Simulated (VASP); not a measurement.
# BAs in VASP: single point with PBE

Aim: the single point of BAs with PBE.

All numbers are computed with VASP 6.6.1; they aren't measurements. Logs are shortened: lines on timing, memory, paths and dates and some standing lists are left out, and cuts for length are marked.

### Step 1. The cell of the first run

The cell holds a slab with vacuum, 12 atoms: a = 3.401 Å, b = 4.809 Å, c = 30.842 Å, α = 90.00°, β = 90.00°, γ = 90.00°.

### Step 2. Single point, PBE

INCAR reads:

```
ALGO = Normal ; DIPOL = 0.5 0.5 0.500
EDIFF = 1E-6 ; ENCUT = 420
GGA = PE ; GGA_COMPAT = False
IDIPOL = 3 ; ISIF = 2
ISMEAR = 0 ; LASPH = True
LCHARG = False ; LDIPOL = True
LREAL = False ; LWAVE = False
NBANDS = 36 ; NELM = 120
NELMDL = -8 ; PREC = Accurate
SIGMA = 0.03
```

KPOINTS reads:

```
k-points
0
Gamma
  8 6 1
```

POSCAR reads:

```
BAs
1.0
    3.4005398741      0.0000000000      0.0000000000
    0.0000000000      4.8090896753      0.0000000000
    0.0000000000      0.0000000000     30.8424488528
B As
6 6
Direct
    0.0000000000      0.0483465521      0.3746388875
    0.5000000000      0.4873596583      0.4167324264
    1.0000000000     -0.0116551845      0.4728907377
    0.5000000000      0.4883384006      0.5271091985
    1.0000000000     -0.0126632668      0.5832677303
    0.5000000000      0.5483099286      0.6253620978
    0.5000000000      0.2558408445      0.3566513169
    0.0000000000      0.7325383908      0.4172228246
    0.5000000000      0.2376351527      0.4719669482
    0.0000000000      0.7376290712      0.5280319998
    0.5000000000      0.2325151156      0.5827769441
    1.0000000000      0.7558053369      0.6433486831
```

Potentials or basis: VASP PAW PBE potentials, release 64 (B, As).

On the command line:

```console
cat potpaw_PBE.64/B/POTCAR potpaw_PBE.64/As/POTCAR > POTCAR
mpirun -np 1 vasp_std > vasp.out
```

OUTCAR:

```text
EDIFF = 1E-6
   ENCUT = 420
   GGA = PE
   ISIF = 2
   ISMEAR = 0
   LASPH = True
   LREAL = False
   NELM = 120
   NELMDL = -8
   PREC = Accurate

 ion  position               nearest neighbor table
   1  0.000  0.048  0.375-   8 2.01   7 2.05   7 2.05
   2  0.500  0.487  0.417-   8 2.07   8 2.07   9 2.08   7 2.16
   3  0.000  0.988  0.473-   9 2.08   9 2.08  10 2.08   8 2.11
   4  0.500  0.488  0.527-  10 2.08  10 2.08   9 2.08  11 2.11
   5  0.000  0.987  0.583-  11 2.07  11 2.07  10 2.08  12 2.16
   6  0.500  0.548  0.625-  11 2.01  12 2.05  12 2.05
   7  0.500  0.256  0.357-   1 2.05   1 2.05   2 2.16
   8  0.000  0.733  0.417-   1 2.01   2 2.07   2 2.07   3 2.11
   9  0.500  0.238  0.472-   3 2.08   3 2.08   2 2.08   4 2.08
  10  0.000  0.738  0.528-   4 2.08   4 2.08   5 2.08   3 2.08
  11  0.500  0.233  0.583-   6 2.01   5 2.07   5 2.07   4 2.11
  12  0.000  0.756  0.643-   6 2.05   6 2.05   5 2.16

  LATTYP: Found a simple orthorhombic cell.
 ALAT       =     3.4005398741
 B/A-ratio  =     1.4142135818
 C/A-ratio  =     9.0698683135

  Lattice vectors:

 A1 = (   3.4005398741,   0.0000000000,   0.0000000000)
 A2 = (   0.0000000000,   4.8090896753,   0.0000000000)
 A3 = (   0.0000000000,   0.0000000000,  30.8424488528)

Analysis of symmetry for initial positions (statically):
=====================================================================
 Subroutine PRICEL returns:
 Original cell was already a primitive cell.

 Routine SETGRP: Setting up the symmetry group for a
 simple orthorhombic supercell.

 Subroutine GETGRP returns: Found  2 space group operations
 (whereof  2 operations were pure point group operations)
 out of a pool of  8 trial point group operations.

The static configuration has the point symmetry C_1h.

Analysis of symmetry for dynamics (positions and initial velocities):
=====================================================================
 Subroutine PRICEL returns:
 Original cell was already a primitive cell.

 Routine SETGRP: Setting up the symmetry group for a
 simple orthorhombic supercell.

 Subroutine GETGRP returns: Found  2 space group operations
 (whereof  2 operations were pure point group operations)
 out of a pool of  8 trial point group operations.

The dynamic configuration has the point symmetry C_1h.

 Subroutine INISYM returns: Found  2 space group operations
 (whereof  2 operations are pure point group operations),
 and found     1 'primitive' translations

----------------------------------------------------------------------------------------

                                     Primitive cell

  volume of cell :     504.3820

  direct lattice vectors                    reciprocal lattice vectors
     3.400539874  0.000000000  0.000000000     0.294070953  0.000000000  0.000000000
     0.000000000  4.809089675  0.000000000     0.000000000  0.207939562  0.000000000
     0.000000000  0.000000000 30.842448853     0.000000000  0.000000000  0.032422847

  length of vectors
     3.400539874  4.809089675 30.842448853     0.294070953  0.207939562  0.032422847

  position of ions in fractional coordinates (direct lattice)
     0.000000000  0.048346552  0.374638887
     0.500000000  0.487359658  0.416732426
     0.000000000  0.988344815  0.472890738
     0.500000000  0.488338401  0.527109198
     0.000000000  0.987336733  0.583267730
     0.500000000  0.548309929  0.625362098
     0.500000000  0.255840844  0.356651317
     0.000000000  0.732538391  0.417222825
     0.500000000  0.237635153  0.471966948
     0.000000000  0.737629071  0.528032000
     0.500000000  0.232515116  0.582776944
     0.000000000  0.755805337  0.643348683

  ion indices of the primitive-cell ions
   primitive index   ion index
                 1           1
                 2           2
                 3           3
                 4           4
                 5           5
                 6           6
                 7           7
                 8           8
                 9           9
                10          10
                11          11
                12          12

----------------------------------------------------------------------------------------

 KPOINTS: k-points

Automatic generation of k-mesh.
 Grid dimensions read from file:
 generate k-points for:    8    6    1

 Generating k-lattice:

  Cartesian coordinates                     Fractional coordinates (reciprocal lattice)
     0.036758869  0.000000000  0.000000000     0.125000000  0.000000000  0.000000000
     0.000000000  0.034656594  0.000000000     0.000000000  0.166666667  0.000000000
     0.000000000  0.000000000  0.032422847     0.000000000  0.000000000  1.000000000

  Length of vectors
     0.036758869  0.034656594  0.032422847

  Shift w.r.t. Gamma in fractional coordinates (k-lattice)
     0.000000000  0.000000000  0.000000000

 Subroutine IBZKPT returns following result:
 ===========================================

 Found     20 irreducible k-points:

 Following reciprocal coordinates:
            Coordinates               Weight
  0.000000  0.000000  0.000000      1.000000
  0.125000  0.000000  0.000000      2.000000
  0.250000  0.000000  0.000000      2.000000
  0.375000  0.000000  0.000000      2.000000
  0.500000  0.000000  0.000000      1.000000
  0.000000  0.166667  0.000000      2.000000
[... 12 lines left out ...]
  0.375000  0.500000  0.000000      2.000000
  0.500000  0.500000  0.000000      1.000000
   k-points           NKPTS =     20   k-points in BZ     NKDIM =     20   number of bands    NBANDS=     36
   number of dos      NEDOS =    301   number of ions     NIONS =     12
   total plane-waves  NPLWV = 161280
   dimension x,y,z NGX =    24 NGY =   32 NGZ =  210
   dimension x,y,z NGXF=    48 NGYF=   64 NGZF=  420
   ions per type =               6   6
   NGX,Y,Z   is equivalent  to a cutoff of  11.73, 11.06, 11.32 a.u.
   NGXF,Y,Z  is equivalent  to a cutoff of  23.47, 22.12, 22.64 a.u.
 SYSTEM =  unknown system
   PREC   = accura    normal or accurate (medium, high low for compatibility)
   ISTART =      0    job   : 0-new  1-cont  2-samecut
   ICHARG =      2    charge: 1-file 2-atom 10-const
   ISPIN  =      1    spin polarized calculation?
   LNONCOLLINEAR =      F non collinear calculations
   LSORBIT =      F    spin-orbit coupling
   LASPH  =      T    aspherical Exc in radial PAW
   ENCUT  =  420.0 eV  30.87 Ry    5.56 a.u.   5.68  8.04 51.54*2*pi/ulx,y,z
   NELM   =    120;   NELMIN=  2; NELMDL= -8     # of ELM steps
   EDIFF  = 0.1E-05   stopping-criterion for ELM
   LREAL  =      F    real-space projection
   EDIFFG = 0.1E-04   stopping-criterion for IOM
   NSW    =      0    number of steps for IOM
   IBRION =     -1    ionic relax: 0-MD 1-quasi-New 2-CG
   NFREE  =      0    steps in history (QN), initial steepest desc. (CG)
   ISIF   =      2    stress and relaxation
   ISYM   =      2    0-nonsym 1-usesym 2-fastsym
   POTIM  = 0.5000    time-step for ionic-motion
   TEBEG  =    0.0;   TEEND  =   0.0 temperature during run
   PSTRESS=    0.0 pullay stress
   NELECT =      48.0000    total number of electrons
   NUPDOWN=      -1.0000    fix difference up-down
   EMIN   =  10.00;   EMAX   =-10.00  energy-range for DOS
   EFERMI =   0.00;   METHOD = LEGACY
   ISMEAR =     0;   SIGMA  =   0.03  broadening in eV -4-tet -1-fermi 0-gaus
   EFERMI_NEDOS =   21; number of points for ismear=-14 and -15
   IALGO  =     38    algorithm
   IMIX   =      4    mixing-type and parameters
     AMIX     =   0.40;   BMIX     =  1.00
     AMIX_MAG =   1.60;   BMIX_MAG =  1.00
  volume/ion in A,a.u.               =      42.03       283.64
  Fermi-wavevector in a.u.,A,eV,Ry     =   0.747427  1.412432  7.600853  0.558647
  Thomas-Fermi vector in A             =   1.843479
   LORBIT       =      0    0 simple, 1 ext, 2 COOP (PROOUT), +10 PAW based schemes
   GGA     = PE    functional components
   LHFCALC =     F    Hartree Fock is set to
   AEXX    =    0.0000 exact exchange contribution
   IVDW    =     0    specifies the selected vdW correction
   LEPSILON=     F    determine dielectric tensor
   LRPA    =     F    only Hartree local field effects (RPA)
 non-spin polarized calculation
 Gauss-broadening in eV      SIGMA  =   0.03
  energy-cutoff  :      420.00
  volume of cell :      504.38
 maximum number of plane-waves:      9932
 NGX is ok and might be reduce to    24
   NGX = 11   NGY = 17   NGZ =103

 dipolmoment           0.000000      0.000000     -0.000046 electrons x Angstroem

 number of electron      48.0000000 magnetization

 dipolmoment           0.000000      0.000000      0.000010 electrons x Angstroem

 Free energy of the ion-electron system (eV)
  ---------------------------------------------------
  ext. energy  EPLUGINS =         0.00000000
  ---------------------------------------------------
  free energy    TOTEN  =       -65.49508807 eV

  energy without entropy =      -65.49508807  energy(sigma->0) =      -65.49508807

 E-fermi :  -1.4301     XC(G=0):  -4.0453

 val. band max:       -1.5865766392   @ k =   0.0000   0.0000   0.0000
 cond. band min:      -1.1758628033   @ k =   0.5000   0.0000   0.0000
 fundamental gap:      0.4107138360
 Fermi energy:        -1.4300690011

 k-point     1 :       0.0000    0.0000    0.0000
  band No.  band energies     occupation
      1     -16.3387      2.00000
      2     -15.5506      2.00000
      3     -14.3370      2.00000
      4     -13.1475      2.00000
      5     -12.4623      2.00000
      6     -12.4196      2.00000
[... 28 lines left out ...]
     35       2.6831      0.00000
     36       3.1083      0.00000

 k-point     2 :       0.1250    0.0000    0.0000
  band No.  band energies     occupation
      1     -16.1716      2.00000
      2     -15.3864      2.00000
      3     -14.1785      2.00000
      4     -13.0041      2.00000
      5     -12.3636      2.00000
      6     -12.3568      2.00000
[... 28 lines left out ...]
     35       3.2822      0.00000
     36       3.6422      0.00000

 k-point     3 :       0.2500    0.0000    0.0000
  band No.  band energies     occupation
      1     -15.6782      2.00000
      2     -14.9041      2.00000
      3     -13.7216      2.00000
      4     -12.6477      2.00000
      5     -12.3164      2.00000
      6     -12.1415      2.00000
[... 28 lines left out ...]
     35       3.7951      0.00000
     36       3.8462      0.00000
[... 586 lines left out ...]
 k-point    19 :       0.3750    0.5000    0.0000
  band No.  band energies     occupation
      1     -13.9065      2.00000
      2     -13.9064      2.00000
      3     -13.2757      2.00000
      4     -13.2757      2.00000
      5     -12.3038      2.00000
      6     -12.3037      2.00000
[... 28 lines left out ...]
     35       4.0230      0.00000
     36       4.0230      0.00000

 k-point    20 :       0.5000    0.5000    0.0000
  band No.  band energies     occupation
      1     -13.5801      2.00000
      2     -13.5801      2.00000
      3     -12.9487      2.00000
      4     -12.9487      2.00000
      5     -11.9241      2.00000
      6     -11.9240      2.00000
[... 28 lines left out ...]
     35       3.7918      0.00000
     36       3.7919      0.00000

------------------------ aborting loop because EDIFF is reached ----------------------------------------

 vacuum level on the upper side and lower side of the slab       (xc-potential included)        -0.021        -0.021

  FORCE on cell =-STRESS in cart. coord.  units (eV):
  Direction    XX          YY          ZZ          XY          YZ          ZX
  --------------------------------------------------------------------------------------
  -------------------------------------------------------------------------------------
  Total       -1.4821011      1.7139426      0.5051620      0.0000000      0.0026009      0.0000000
  in kB       -4.7079171      5.4443652      1.6046551      0.0000000      0.0082618      0.0000000
  external PRESSURE =       0.7803677 kB  Pullay stress =       0.0000000 kB

 VOLUME and BASIS-vectors are now :
 -----------------------------------------------------------------------------
  energy-cutoff  :      420.00
  volume of cell :      504.38
      direct lattice vectors                 reciprocal lattice vectors
     3.400539874  0.000000000  0.000000000     0.294070953  0.000000000  0.000000000
     0.000000000  4.809089675  0.000000000     0.000000000  0.207939562  0.000000000
     0.000000000  0.000000000 30.842448853     0.000000000  0.000000000  0.032422847

 POSITION                                       TOTAL-FORCE (eV/Angst)
 -----------------------------------------------------------------------------------
      0.00000      0.23250     11.55478         0.000000     -0.016549     -0.003874
      1.70027      2.34376     12.85305         0.000000     -0.001191      0.000127
      0.00000      4.75304     14.58511         0.000000      0.000139     -0.003937
      1.70027      2.34846     16.25734         0.000000      0.000037      0.003860
      0.00000      4.74819     17.98941         0.000000     -0.001159     -0.000150
      1.70027      2.63687     19.28770         0.000000     -0.016226      0.003696
      1.70027      1.23036     11.00000         0.000000      0.038712     -0.054655
      0.00000      3.52284     12.86817         0.000000     -0.016934     -0.000094
      1.70027      1.14281     14.55662         0.000000     -0.004405     -0.008381
      0.00000      3.54732     16.28580         0.000000     -0.004554      0.008779
      1.70027      1.11819     17.97427         0.000000     -0.016896      0.000005
      0.00000      3.63474     19.84245         0.000000      0.039026      0.054624
 -----------------------------------------------------------------------------------
    total drift:                                0.000000      0.000542      0.000000

  FREE ENERGIE OF THE ION-ELECTRON SYSTEM (eV)
  ---------------------------------------------------
  free  energy   TOTEN  =       -65.4950880695 eV

  energy  without entropy=      -65.4950880695  energy(sigma->0) =      -65.49508807

 vacuum level on the upper side and lower side of the slab         3.479         3.479
```

Wall time 13 min (1 thread of Oxide Virtual Turin-like, shared host); peak memory 0.49 GiB.

What came out:

| Item | Value |
| --- | --- |
| Free energy | -65.4951 eV |
| Largest force | 0.067 eV/Å |
| Band gap on the k mesh | 0.41 eV (least direct gap 1.57 eV) |

Forces in eV/Å, atoms in the order of the input:
```
B    0.000 -0.017 -0.004
B    0.000 -0.001  0.000
B    0.000  0.000 -0.004
B    0.000  0.000  0.004
B    0.000 -0.001  0.000
B    0.000 -0.016  0.004
As   0.000  0.039 -0.055
As   0.000 -0.017  0.000
As   0.000 -0.004 -0.008
As   0.000 -0.005  0.009
As   0.000 -0.017  0.000
As   0.000  0.039  0.055
```

Caveat: semilocal functionals underestimate gaps, and a narrow one can read as zero.
